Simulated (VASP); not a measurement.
# AlN (P6_3mc) in VASP: a series of runs, part 2 of 2

VASP 6.6.1. The steps go on from the part before.

## (4) Relaxation of cell and atoms, r2SCAN

This run uses another cell than the first one, of 10.45 Å³/atom.

The input, POSCAR:

```
AlN
1.0
    3.1130000000      0.0000000000      0.0000000000
   -1.5565000000      2.6959370820      0.0000000000
    0.0000000000      0.0000000000      4.9810000000
Al N
2 2
Direct
    0.3333333333      0.6666666667      0.0000000000
    0.6666666667      0.3333333333      0.5000000000
    0.3333333333      0.6666666667      0.3800000000
    0.6666666667      0.3333333333      0.8800000000
```

The input, INCAR.step1:

```
ALGO = Normal
EDIFF = 1E-4
ENCUT = 600
GGA = PE
ISMEAR = -1
LASPH = T
LCHARG = F
LREAL = F
LWAVE = T
NELM = 60
PREC = Accurate
SIGMA = 0.1
```

The input, INCAR.step2:

```
ALGO = Normal
EDIFF = 1E-6
EDIFFG = -0.002
ENCUT = 600
IBRION = 2
ISIF = 3
ISMEAR = -1
ISTART = 1
LASPH = T
LCHARG = F
LMIXTAU = T
LREAL = F
LWAVE = F
METAGGA = R2SCAN
NELM = 60
NSW = 100
PREC = Accurate
SIGMA = 0.1
```

The input, KPOINTS:

```
k-points
0
Gamma
  14 14 8
```

Potentials or basis: VASP PAW PBE potentials, release 64 (Al, N).

Command:

```bash
> cat potpaw_PBE.64/Al/POTCAR potpaw_PBE.64/N/POTCAR > POTCAR
> cp INCAR.step1 INCAR
> mpirun -np 1 vasp_std > vasp.out
> cp INCAR.step2 INCAR
> mpirun -np 1 vasp_std > vasp.out
```

OUTCAR:

```text
EDIFF = 1E-6
   EDIFFG = -0.002
   ENCUT = 600
   IBRION = 2
   ISIF = 3
   ISMEAR = -1
   ISTART = 1
   LASPH = T
   LREAL = F
   METAGGA = R2SCAN
   NELM = 60
   NSW = 100
   PREC = Accurate

 ion  position               nearest neighbor table
   1  0.333  0.667  0.000-   3 1.89   4 1.89   4 1.89   4 1.89   2 3.07   2 3.07   2 3.07   2 3.07
                             2 3.07   2 3.07
   2  0.667  0.333  0.500-   4 1.89   3 1.89   3 1.89   3 1.89   1 3.07   1 3.07   1 3.07   1 3.07
                             1 3.07   1 3.07
   3  0.333  0.667  0.380-   1 1.89   2 1.89   2 1.89   2 1.89
   4  0.667  0.333  0.880-   2 1.89   1 1.89   1 1.89   1 1.89

  LATTYP: Found a hexagonal cell.
 ALAT       =     3.1130000000
 C/A-ratio  =     1.6000642467

  Lattice vectors:

 A1 = (   3.1130000000,   0.0000000000,   0.0000000000)
 A2 = (  -1.5565000000,   2.6959370820,   0.0000000000)
 A3 = (   0.0000000000,   0.0000000000,   4.9810000000)

Analysis of symmetry for initial positions (statically):
=====================================================================
 Subroutine PRICEL returns:
 Original cell was already a primitive cell.

 Routine SETGRP: Setting up the symmetry group for a
 hexagonal supercell.

 Subroutine GETGRP returns: Found 12 space group operations
 (whereof  6 operations were pure point group operations)
 out of a pool of 24 trial point group operations.
[... 360 lines left out ...]
--------------------------------------- Ionic step       10  -------------------------------------------

 number of electron      15.9999999 magnetization

 Free energy of the ion-electron system (eV)
  ---------------------------------------------------
  ext. energy  EPLUGINS =         0.00000000
  ---------------------------------------------------
  free energy    TOTEN  =       -38.45593719 eV

  energy without entropy =      -38.45593719  energy(sigma->0) =      -38.45593719

 E-fermi :   7.9754     XC(G=0): -11.4235

 val. band max:        5.9338021324   @ k =   0.0000   0.0000   0.0000
 cond. band min:      10.8668857913   @ k =   0.0000   0.0000   0.0000
 fundamental gap:      4.9330836589
 Fermi energy:         7.9754429777

 k-point     1 :       0.0000    0.0000    0.0000
  band No.  band energies     occupation
      1     -10.0576      2.00000
      2      -7.9307      2.00000
      3      -0.1432      2.00000
      4       5.0467      2.00000
      5       5.0467      2.00000
      6       5.7079      2.00000
      7       5.7079      2.00000
      8       5.9338      2.00000
      9      10.8669      0.00000
     10      13.4858      0.00000
     11      17.5609      0.00000
     12      17.9876      0.00000
[... 331 lines left out ...]
 k-point    24 :       0.3571    0.2857    0.0000
  band No.  band energies     occupation
      1      -7.6882      2.00000
      2      -7.4941      2.00000
      3       1.0009      2.00000
      4       2.1510      2.00000
      5       2.1635      2.00000
      6       3.2799      2.00000
      7       3.5074      2.00000
      8       3.7503      2.00000
      9      11.6735      0.00000
     10      14.9912      0.00000
     11      16.3516      0.00000
     12      16.6369      0.00000

 [... further k-points ...]
[... 5 lines left out ...]
  --------------------------------------------------------------------------------------
  -------------------------------------------------------------------------------------
  Total       -0.0014943     -0.0014943      0.0003205      0.0000000     -0.0000000     -0.0000000
  in kB       -0.0576200     -0.0576200      0.0123599      0.0000000     -0.0000000     -0.0000000
  external PRESSURE =      -0.0342934 kB  Pullay stress =       0.0000000 kB
[... 19 lines left out ...]
  FREE ENERGIE OF THE ION-ELECTRON SYSTEM (eV)
  ---------------------------------------------------
  free  energy   TOTEN  =       -38.4559371858 eV

  energy  without entropy=      -38.4559371857  energy(sigma->0) =      -38.45593719

 reached required accuracy - stopping structural energy minimisation
```

OUTCAR.step1:

```text
EDIFF = 1E-4
   ENCUT = 600
   GGA = PE
   ISMEAR = -1
   LASPH = T
[... 592 lines left out ...]
     -0.00000      1.79729      0.00000         0.000000     -0.000000     -0.129168
      1.55650      0.89865      2.49050        -0.000000      0.000000     -0.129168
     -0.00000      1.79729      1.89278        -0.000000      0.000000      0.129168
      1.55650      0.89865      4.38328         0.000000      0.000000      0.129168
 -----------------------------------------------------------------------------------
    total drift:                               -0.000000      0.000000      0.001512

  FREE ENERGIE OF THE ION-ELECTRON SYSTEM (eV)
  ---------------------------------------------------
  free  energy   TOTEN  =       -29.7743219022 eV

  energy  without entropy=      -29.7743219021  energy(sigma->0) =      -29.77432190
```

Wall time 31 min (1 thread of Intel Xeon Platinum 8259CL at 2.50GHz (Skylake/Cascade Lake), shared host); peak memory 0.23 GiB.

What came out:

- Free energy: -38.4559 eV
- Relaxed volume: 10.39 Å³/atom
- Relaxed cell: a = 3.105 Å, b = 3.105 Å, c = 4.976 Å, α = 90.00°, β = 90.00°, γ = 120.00°
- Space group after relaxing (to 0.1 Å): P6_3mc (No. 186)
- Energy gained by relaxing: 0.6 meV/atom
- Ionic steps: 10
- Pressure after relaxing: 0.0 GPa
- Band gap on the k mesh: 4.93 eV

The path:
```csv
step,energy change (eV),largest force (eV/Å),pressure (GPa),volume (Å³)
1,0.0000,0.1251,-1.24,41.80
2,0.0001,0.0987,1.27,41.31
3,-0.0021,0.0146,-0.03,41.56
4,-0.0021,0.0117,-0.02,41.56
5,-0.0021,0.0097,0.02,41.55
6,-0.0022,0.0042,0.04,41.54
7,-0.0022,0.0001,0.06,41.54
8,-0.0022,0.0002,-0.06,41.56
9,-0.0022,0.0002,-0.04,41.56
10,-0.0022,0.0001,0.00,41.55
```

Final structure:
```
CELL_PARAMETERS angstrom
3.10521 0.00000 0.00000
-1.55260 2.68919 0.00000
0.00000 0.00000 4.97569
ATOMIC_POSITIONS crystal
Al 0.33333 0.66667 0.99917
Al 0.66667 0.33333 0.49917
N 0.33333 0.66667 0.38083
N 0.66667 0.33333 0.88083
```

Levels at points of the mesh, in eV from the valence-band top:
```tsv
k point	band 4	band 5	band 6	band 7	band 8	band 9	band 10	band 11	band 12
(0.00, 0.00, 0.00)	-0.89	-0.89	-0.23	-0.23	0.00	4.93	7.55	11.63	12.05
(0.50, 0.00, 0.00)	-4.23	-3.39	-2.14	-1.77	-0.71	6.45	6.57	9.06	11.27
(0.00, 0.00, 0.50)	-3.38	-0.57	-0.57	-0.57	-0.57	7.27	7.27	11.33	11.33
(0.50, 0.00, 0.50)	-5.67	-1.50	-1.50	-1.39	-1.39	6.00	6.00	10.16	10.16
```

Caveat: the PAW data sets were made with another functional, which shifts forces and pressure a little. A k mesh can miss the band edges.

## (5) The runs side by side

| task | cell | k mesh | cutoff (eV) | smearing | gap on the mesh (eV) | pressure (GPa) |
| --- | --- | --- | --- | --- | --- | --- |
| single point | a = 3.107, b = 3.107, c = 4.979 Å, angles 90.0, 90.0, 120.0°, 4 atoms, atomic positions A | 8 × 8 × 6 | 520 | gaussian 0.01 eV | 4.92 | -0.4 |
| single point | a = 3.107, b = 3.107, c = 4.979 Å, angles 90.0, 90.0, 120.0°, 4 atoms, atomic positions A | 14 × 14 × 8 | 520 | fermi-dirac 0.1 eV | 4.92 | -0.4 |
| relaxation of cell and atoms | relaxed from a = 3.113, b = 3.113, c = 4.981 Å, angles 90.0, 90.0, 120.0°, 4 atoms, atomic positions B | 14 × 14 × 8 | 600 | fermi-dirac 0.1 eV | 4.93 | 0.0 |

Alike in all rows: level r2SCAN; potentials or basis VASP PAW PBE potentials, release 64 (Al, N); no spin polarisation.

Caveats: the PAW data sets were made with another functional, which shifts forces and pressure a little.

Absolute energies hang on the potentials; compare differences alone.

## (6) Comparison with measurements

Step 2. Against the measured gap of AlN, 6.034 eV (an exciton energy, a little under the gap; 10 K; quoted in “Self-assembly of well-separated AlN nanowires directly on sputtered metallic TiN films”, 2019, arxiv:1910.07391), the calculated 4.92 eV is off by -1.11 eV. 2 values of this kind are on record (6.034 to 6.0343 eV); this one was drawn at random. The value is that of r2SCAN on a finite k mesh, which can miss the band edges, without temperature or zero-point motion.
